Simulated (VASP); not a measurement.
# BaC2 (C2/c) in VASP: a series of runs

BaC2 is run at these levels: LDA; tasks: single point.

All numbers are computed with VASP 6.6.1; they aren't measurements. Logs are shortened: lines on timing, memory, paths and dates and some standing lists are left out, and cuts for length are marked.

## 1. The cell of the first run

The structure is monoclinic, space group C2/c (No. 15). Conventional cell: a = 7.661 Å, b = 4.777 Å, c = 8.341 Å, α = 90.00°, β = 110.21°, γ = 90.00°. Ba (site symmetry 2) has 10 C at 2.98 to 3.69 Å within 3.9 Å. Within 1.7 Å of C (site symmetry 1) lie 1 C at 1.26 Å.

## 2. Single point, LDA

Contents of INCAR:

```
SYSTEM = BaC2
PREC = Accurate ; ENCUT = 600
EDIFF = 1E-6 ; ISMEAR = 0
SIGMA = 0.1 ; LREAL = .False.
LASPH = .True. ; NELM = 120
ALGO = Normal ; ISIF = 2
LWAVE = .False. ; LCHARG = .False.
NBANDS = 27 ; GGA_COMPAT = .False.
```

Contents of KPOINTS:

```
Automatic mesh
0
Gamma
  4 4 4
  0 0 0
```

Contents of POSCAR:

```
BaC2
1.0
    3.8304700000     -2.3886270000      0.0000000000
    3.8304700000      2.3886270000      0.0000000000
   -2.8809290000      0.0000000000      7.8273930000
Ba C
2 4
Direct
    0.8102100000      0.1897900000      0.7500000000
    0.1897900000      0.8102100000      0.2500000000
    0.5859720000      0.8932780000      0.9455270000
    0.1067220000      0.4140280000      0.5544730000
    0.8932780000      0.5859720000      0.4455270000
    0.4140280000      0.1067220000      0.0544730000
```

Potentials or basis: VASP PAW LDA potentials, release 64 (Ba_sv, C).

Command:

```console
> cat potpaw_LDA.64/Ba_sv/POTCAR potpaw_LDA.64/C/POTCAR > POTCAR
> mpirun -np 1 vasp_std > vasp.out
```

OUTCAR:

```text
SYSTEM = BaC2
   PREC = Accurate
   ENCUT = 600
   EDIFF = 1E-6
   ISMEAR = 0
   LREAL = .False.
   LASPH = .True.
   NELM = 120
   ISIF = 2

 ion  position               nearest neighbor table
   1  0.810  0.190  0.750-   3 2.98   4 2.98   4 2.99   3 2.99   5 3.10   6 3.10   3 3.24   4 3.24
                             2 4.55   2 4.55   2 4.62   2 4.62
   2  0.190  0.810  0.250-   5 2.98   6 2.98   6 2.99   5 2.99   4 3.10   3 3.10   5 3.24   6 3.24
                             1 4.55   1 4.55   1 4.62   1 4.62
   3  0.586  0.893  0.946-   6 1.26   1 2.98   1 2.99   2 3.10   1 3.24
   4  0.107  0.414  0.554-   5 1.26   1 2.98   1 2.99   2 3.10   1 3.24
   5  0.893  0.586  0.446-   4 1.26   2 2.98   2 2.99   1 3.10   2 3.24
   6  0.414  0.107  0.054-   3 1.26   2 2.98   2 2.99   1 3.10   2 3.24

  LATTYP: Found a base centered monoclinic cell.
 ALAT       =     7.6609400000
 B/A-ratio  =     0.6235858785
 C/A-ratio  =     1.0887349811
 COS(beta)  =    -0.3454047592

  Lattice vectors:

 A1 = (   3.8304700000,  -2.3886270000,   0.0000000000)
 A2 = (   3.8304700000,   2.3886270000,   0.0000000000)
 A3 = (  -2.8809290000,   0.0000000000,   7.8273930000)

Analysis of symmetry for initial positions (statically):
=====================================================================
 Subroutine PRICEL returns:
 Original cell was already a primitive cell.

 Routine SETGRP: Setting up the symmetry group for a
 base centered monoclinic supercell.

 Subroutine GETGRP returns: Found  4 space group operations
 (whereof  2 operations were pure point group operations)
 out of a pool of  4 trial point group operations.

The static configuration has the point symmetry S_2 .
 The point group associated with its full space group is C_2h.

Analysis of symmetry for dynamics (positions and initial velocities):
=====================================================================
 Subroutine PRICEL returns:
 Original cell was already a primitive cell.

 Routine SETGRP: Setting up the symmetry group for a
 base centered monoclinic supercell.

 Subroutine GETGRP returns: Found  4 space group operations
 (whereof  2 operations were pure point group operations)
 out of a pool of  4 trial point group operations.

The dynamic configuration has the point symmetry S_2 .
 The point group associated with its full space group is C_2h.

 Subroutine INISYM returns: Found  4 space group operations
 (whereof  2 operations are pure point group operations),
 and found     1 'primitive' translations

----------------------------------------------------------------------------------------

                                     Primitive cell

  volume of cell :     143.2345

  direct lattice vectors                    reciprocal lattice vectors
     3.830470000 -2.388627000  0.000000000     0.130532285 -0.209325273  0.048043358
     3.830470000  2.388627000  0.000000000     0.130532285  0.209325273  0.048043358
    -2.880929000  0.000000000  7.827393000     0.000000000  0.000000000  0.127756457

  length of vectors
     4.514204179  4.514204179  8.340733366     0.251324316  0.251324316  0.127756457

  position of ions in fractional coordinates (direct lattice)
     0.810210000  0.189790000  0.750000000
     0.189790000  0.810210000  0.250000000
     0.585972000  0.893278000  0.945527000
     0.106722000  0.414028000  0.554473000
     0.893278000  0.585972000  0.445527000
     0.414028000  0.106722000  0.054473000

  ion indices of the primitive-cell ions
   primitive index   ion index
                 1           1
                 2           2
                 3           3
                 4           4
                 5           5
                 6           6

----------------------------------------------------------------------------------------

 KPOINTS: Automatic mesh

Automatic generation of k-mesh.
 Grid dimensions read from file:
 generate k-points for:    4    4    4

 Generating k-lattice:

  Cartesian coordinates                     Fractional coordinates (reciprocal lattice)
     0.032633071 -0.052331318  0.012010839     0.250000000  0.000000000  0.000000000
     0.032633071  0.052331318  0.012010839     0.000000000  0.250000000  0.000000000
     0.000000000  0.000000000  0.031939114     0.000000000  0.000000000  0.250000000

  Length of vectors
     0.062831079  0.062831079  0.031939114

  Shift w.r.t. Gamma in fractional coordinates (k-lattice)
     0.000000000  0.000000000  0.000000000

 Subroutine IBZKPT returns following result:
 ===========================================

 Found     24 irreducible k-points:

 Following reciprocal coordinates:
            Coordinates               Weight
  0.000000  0.000000  0.000000      1.000000
  0.250000  0.000000  0.000000      4.000000
  0.500000  0.000000  0.000000      2.000000
  0.250000  0.250000  0.000000      2.000000
  0.500000  0.250000  0.000000      4.000000
 -0.250000  0.250000  0.000000      2.000000
[... 16 lines left out ...]
 -0.250000  0.250000  0.500000      2.000000
  0.500000  0.500000  0.500000      1.000000
   k-points           NKPTS =     24   k-points in BZ     NKDIM =     24   number of bands    NBANDS=     27
   number of dos      NEDOS =    301   number of ions     NIONS =      6
   total plane-waves  NPLWV =  90720
   dimension x,y,z NGX =    36 NGY =   36 NGZ =   70
   dimension x,y,z NGXF=    72 NGYF=   72 NGZF=  140
   ions per type =               2   4
   NGX,Y,Z   is equivalent  to a cutoff of  13.26, 13.26, 13.95 a.u.
   NGXF,Y,Z  is equivalent  to a cutoff of  26.52, 26.52, 27.90 a.u.
 SYSTEM =  BaC2
   PREC   = accura    normal or accurate (medium, high low for compatibility)
   ISTART =      0    job   : 0-new  1-cont  2-samecut
   ICHARG =      2    charge: 1-file 2-atom 10-const
   ISPIN  =      1    spin polarized calculation?
   LNONCOLLINEAR =      F non collinear calculations
   LSORBIT =      F    spin-orbit coupling
   LASPH  =      T    aspherical Exc in radial PAW
   ENCUT  =  600.0 eV  44.10 Ry    6.64 a.u.   9.02  9.02 16.66*2*pi/ulx,y,z
   NELM   =    120;   NELMIN=  2; NELMDL= -5     # of ELM steps
   EDIFF  = 0.1E-05   stopping-criterion for ELM
   LREAL  =      F    real-space projection
   EDIFFG = 0.1E-04   stopping-criterion for IOM
   NSW    =      0    number of steps for IOM
   IBRION =     -1    ionic relax: 0-MD 1-quasi-New 2-CG
   NFREE  =      0    steps in history (QN), initial steepest desc. (CG)
   ISIF   =      2    stress and relaxation
   ISYM   =      2    0-nonsym 1-usesym 2-fastsym
   POTIM  = 0.5000    time-step for ionic-motion
   TEBEG  =    0.0;   TEEND  =   0.0 temperature during run
   PSTRESS=    0.0 pullay stress
   NELECT =      36.0000    total number of electrons
   NUPDOWN=      -1.0000    fix difference up-down
   EMIN   =  10.00;   EMAX   =-10.00  energy-range for DOS
   EFERMI =   0.00;   METHOD = LEGACY
   ISMEAR =     0;   SIGMA  =   0.10  broadening in eV -4-tet -1-fermi 0-gaus
   EFERMI_NEDOS =   21; number of points for ismear=-14 and -15
   IALGO  =     38    algorithm
   IMIX   =      4    mixing-type and parameters
     AMIX     =   0.40;   BMIX     =  1.00
     AMIX_MAG =   1.60;   BMIX_MAG =  1.00
  volume/ion in A,a.u.               =      23.87       161.10
  Fermi-wavevector in a.u.,A,eV,Ry     =   1.033142  1.952354 14.522606  1.067381
  Thomas-Fermi vector in A             =   2.167374
   LORBIT       =      0    0 simple, 1 ext, 2 COOP (PROOUT), +10 PAW based schemes
   GGA     = CA    functional components
   LHFCALC =     F    Hartree Fock is set to
   AEXX    =    0.0000 exact exchange contribution
   IVDW    =     0    specifies the selected vdW correction
   LEPSILON=     F    determine dielectric tensor
   LRPA    =     F    only Hartree local field effects (RPA)
 non-spin polarized calculation
 Gauss-broadening in eV      SIGMA  =   0.10
  energy-cutoff  :      600.00
  volume of cell :      143.23
 maximum number of plane-waves:      4812
   NGX = 19   NGY = 19   NGZ = 33

 number of electron      36.0000001 magnetization

 Free energy of the ion-electron system (eV)
  ---------------------------------------------------
  ext. energy  EPLUGINS =         0.00000000
  ---------------------------------------------------
  free energy    TOTEN  =       -43.56824184 eV

  energy without entropy =      -43.56824184  energy(sigma->0) =      -43.56824184

 E-fermi :   0.3131     XC(G=0):  -8.7760

 val. band max:       -0.1834911998   @ k =   0.5000   0.0000   0.5000
 cond. band min:       1.7732232382   @ k =   0.5000   0.5000   0.0000
 fundamental gap:      1.9567144380
 Fermi energy:         0.3131470690

 k-point     1 :       0.0000    0.0000    0.0000
  band No.  band energies     occupation
      1     -25.8986      2.00000
      2     -25.8707      2.00000
      3     -12.4955      2.00000
      4     -11.8639      2.00000
      5     -11.0447      2.00000
      6     -11.0119      2.00000
[... 19 lines left out ...]
     26       5.4130      0.00000
     27       6.3532      0.00000

 k-point     2 :       0.2500    0.0000    0.0000
  band No.  band energies     occupation
      1     -25.8844      2.00000
      2     -25.8635      2.00000
      3     -12.3200      2.00000
      4     -12.1335      2.00000
      5     -11.2162      2.00000
      6     -11.0715      2.00000
[... 19 lines left out ...]
     26       6.0321      0.00000
     27       6.7696      0.00000

 k-point     3 :       0.5000    0.0000    0.0000
  band No.  band energies     occupation
      1     -25.8686      2.00000
      2     -25.8578      2.00000
      3     -12.2536      2.00000
      4     -12.2352      2.00000
      5     -11.2479      2.00000
      6     -11.1122      2.00000
[... 19 lines left out ...]
     26       6.5595      0.00000
     27       6.7615      0.00000

 k-point     4 :       0.2500    0.2500    0.0000
  band No.  band energies     occupation
      1     -25.8786      2.00000
      2     -25.8622      2.00000
      3     -12.2470      2.00000
      4     -12.1844      2.00000
      5     -11.1812      2.00000
      6     -11.1073      2.00000
[... 19 lines left out ...]
     26       6.1619      0.00000
     27       6.7218      0.00000

 k-point     5 :       0.5000    0.2500    0.0000
  band No.  band energies     occupation
      1     -25.8637      2.00000
      2     -25.8555      2.00000
      3     -12.2719      2.00000
      4     -12.1473      2.00000
      5     -11.2985      2.00000
      6     -11.1950      2.00000
[... 19 lines left out ...]
     26       7.0840      0.00000
     27       7.2635      0.00000

 k-point     6 :      -0.2500    0.2500    0.0000
  band No.  band energies     occupation
      1     -25.8707      2.00000
      2     -25.8557      2.00000
      3     -12.2756      2.00000
      4     -12.1323      2.00000
      5     -11.3231      2.00000
      6     -11.2498      2.00000
[... 444 lines left out ...]
      1     -25.8760      2.00000
      2     -25.8647      2.00000
      3     -12.2952      2.00000
      4     -12.1285      2.00000
      5     -11.2127      2.00000
      6     -11.0818      2.00000
[... 19 lines left out ...]
     26       6.2726      0.00000
     27       6.3680      0.00000

 k-point    22 :       0.5000    0.2500    0.5000
  band No.  band energies     occupation
      1     -25.8634      2.00000
      2     -25.8558      2.00000
      3     -12.2775      2.00000
      4     -12.1363      2.00000
      5     -11.2818      2.00000
      6     -11.2429      2.00000
[... 19 lines left out ...]
     26       6.9277      0.00000
     27       7.0420      0.00000

 k-point    23 :      -0.2500    0.2500    0.5000
  band No.  band energies     occupation
      1     -25.8632      2.00000
      2     -25.8632      2.00000
      3     -12.2231      2.00000
      4     -12.2231      2.00000
      5     -11.1798      2.00000
      6     -11.1798      2.00000
[... 19 lines left out ...]
     26       6.2242      0.00000
     27       6.6972      0.00000

 k-point    24 :       0.5000    0.5000    0.5000
  band No.  band energies     occupation
      1     -25.8560      2.00000
      2     -25.8560      2.00000
      3     -12.2093      2.00000
      4     -12.2093      2.00000
      5     -11.2214      2.00000
      6     -11.2214      2.00000
[... 19 lines left out ...]
     26       6.7274      0.00000
     27       7.4448      0.00000

------------------------ aborting loop because EDIFF is reached ----------------------------------------

  FORCE on cell =-STRESS in cart. coord.  units (eV):
  Direction    XX          YY          ZZ          XY          YZ          ZX
  --------------------------------------------------------------------------------------
  -------------------------------------------------------------------------------------
  Total       -2.7711506     -3.5293840     -3.4196271      0.0000000      0.0000000      0.0714213
  in kB      -30.9972504    -39.4786197    -38.2509122      0.0000000      0.0000000      0.7988972
  external PRESSURE =     -36.2422608 kB  Pullay stress =       0.0000000 kB

 VOLUME and BASIS-vectors are now :
 -----------------------------------------------------------------------------
  energy-cutoff  :      600.00
  volume of cell :      143.23
      direct lattice vectors                 reciprocal lattice vectors
     3.830470000 -2.388627000  0.000000000     0.130532285 -0.209325273  0.048043358
     3.830470000  2.388627000  0.000000000     0.130532285  0.209325273  0.048043358
    -2.880929000  0.000000000  7.827393000     0.000000000  0.000000000  0.127756457

 POSITION                                       TOTAL-FORCE (eV/Angst)
 -----------------------------------------------------------------------------------
      1.66977     -1.48195      5.87054         0.000000     -0.015396     -0.000000
      3.11024      1.48195      1.95685        -0.000000      0.015396      0.000000
      2.94223      0.73404      7.40101        -0.025868      0.368748      0.341005
      0.39732      0.73404      4.34008         0.025868      0.368748     -0.341005
      4.38269     -0.73404      3.48731        -0.025868     -0.368748      0.341005
      1.83778     -0.73404      0.42638         0.025868     -0.368748     -0.341005
 -----------------------------------------------------------------------------------
    total drift:                               -0.000000     -0.000000     -0.000000

  FREE ENERGIE OF THE ION-ELECTRON SYSTEM (eV)
  ---------------------------------------------------
  free  energy   TOTEN  =       -43.5682418422 eV

  energy  without entropy=      -43.5682418422  energy(sigma->0) =      -43.56824184
```

It took 3.1 min on 1 thread of Intel Xeon 8259CL, shared host; peak memory 0.29 GiB.

What came out:

* Free energy: -43.5682 eV
* Pressure: -3.6 GPa
* Largest force: 0.503 eV/Å
* Band gap on the k mesh: 1.96 eV (least direct gap 2.01 eV)

Forces in eV/Å, atoms in the order of the input:
```
Ba   0.000 -0.015  0.000
Ba   0.000  0.015  0.000
C   -0.026  0.369  0.341
C    0.026  0.369 -0.341
C   -0.026 -0.369  0.341
C    0.026 -0.369 -0.341
```

Levels at points of the mesh, in eV from the valence-band top:
| k point | band 15 | band 16 | band 17 | band 18 | band 19 | band 20 | band 21 | band 22 |
| --- | --- | --- | --- | --- | --- | --- | --- | --- |
| (0.00, 0.00, 0.00) | -0.99 | -0.95 | -0.60 | -0.13 | 2.77 | 3.65 | 4.00 | 4.64 |
| (0.50, 0.00, 0.00) | -1.07 | -1.05 | -0.14 | -0.09 | 3.40 | 3.54 | 5.10 | 5.25 |
| (0.50, 0.50, 0.00) | -0.96 | -0.85 | -0.60 | -0.05 | 1.96 | 5.10 | 5.12 | 5.23 |
| (0.00, 0.00, 0.50) | -0.98 | -0.98 | -0.20 | -0.20 | 3.31 | 3.31 | 4.22 | 4.22 |
| (0.50, 0.00, 0.50) | -1.07 | -0.77 | -0.54 | 0.00 | 2.65 | 4.56 | 5.18 | 5.21 |
| (0.50, 0.50, 0.50) | -1.18 | -1.18 | -0.18 | -0.18 | 3.10 | 3.10 | 5.40 | 5.40 |

Caveat: the cell stands under tension; spin-orbit coupling is left out, which moves the levels of the heavy elements. A k mesh can miss the band edges.

## 3. Single point, LDA

This run uses another cell than the first one, of 21.81 Å³/atom.

Contents of INCAR:

```
SYSTEM = BaC2
PREC = Accurate
ENCUT = 600
EDIFF = 1E-6
ISMEAR = 0
SIGMA = 0.02
LREAL = .FALSE.
LASPH = .TRUE.
NELM = 120
ALGO = Normal
ISIF = 2
LWAVE = .FALSE.
LCHARG = .FALSE.
NBANDS = 27
GGA_COMPAT = .FALSE.
```

Contents of KPOINTS:

```
regular mesh
0
G
  8 8 4
  0 0 0
```

Contents of POSCAR:

```
BaC2
1.0
    3.7495764704     -2.3320393912     -0.0310925279
    3.7495764704      2.3320393912     -0.0310925279
   -2.8836244709      0.0000000000      7.5062912117
Ba C
2 4
Direct
    0.8063092647      0.1936907353      0.7500000000
    0.1936907353      0.8063092647      0.2500000000
    0.6001630591      0.8988881119      0.9482206440
    0.1011118881      0.3998369409      0.5517793560
    0.8988881119      0.6001630591      0.4482206440
    0.3998369409      0.1011118881      0.0517793560
```

Potentials or basis: VASP PAW LDA potentials, release 64 (Ba_sv, C).

Command:

```console
> cat potpaw_LDA.64/Ba_sv/POTCAR potpaw_LDA.64/C/POTCAR > POTCAR
> mpirun -np 1 vasp_std > vasp.out
```

It took 9.8 min on 1 thread of Intel Xeon 8259CL, shared host; peak memory 0.42 GiB.

Results (log left out):

| Quantity | Value |
| --- | --- |
| Free energy | -43.6747 eV |
| Pressure | 0.8 GPa |
| Largest force | 0.063 eV/Å |
| Band gap on the k mesh | 1.88 eV |

Forces in eV/Å, atoms in the order of the input:
```
Ba   0.000 -0.003  0.000
Ba   0.000  0.003  0.000
C    0.002 -0.044 -0.045
C   -0.002 -0.044  0.045
C    0.002  0.044 -0.045
C   -0.002  0.044  0.045
```

Stress tensor (GPa, compression positive):
```
 0.74  0.00 -0.03
 0.00  0.81  0.00
-0.03  0.00  0.83
```

Levels at points of the mesh, in eV from the valence-band top:
| k point | band 16 | band 17 | band 18 | band 19 | band 20 | band 21 |
| --- | --- | --- | --- | --- | --- | --- |
| (0.00, 0.00, 0.00) | -1.07 | -0.74 | -0.20 | 2.62 | 3.51 | 3.89 |
| (0.50, 0.00, 0.00) | -1.25 | -0.22 | -0.15 | 3.30 | 3.72 | 5.22 |
| (0.50, 0.50, 0.00) | -0.88 | -0.76 | 0.00 | 1.88 | 5.16 | 5.23 |
| (0.00, 0.00, 0.50) | -1.20 | -0.26 | -0.26 | 3.24 | 3.24 | 4.18 |
| (0.50, 0.00, 0.50) | -0.89 | -0.73 | -0.07 | 2.63 | 4.53 | 5.15 |
| (0.50, 0.50, 0.50) | -1.39 | -0.20 | -0.20 | 3.14 | 3.14 | 5.49 |

Caveat: spin-orbit coupling is left out, which moves the levels of the heavy elements. A k mesh can miss the band edges.
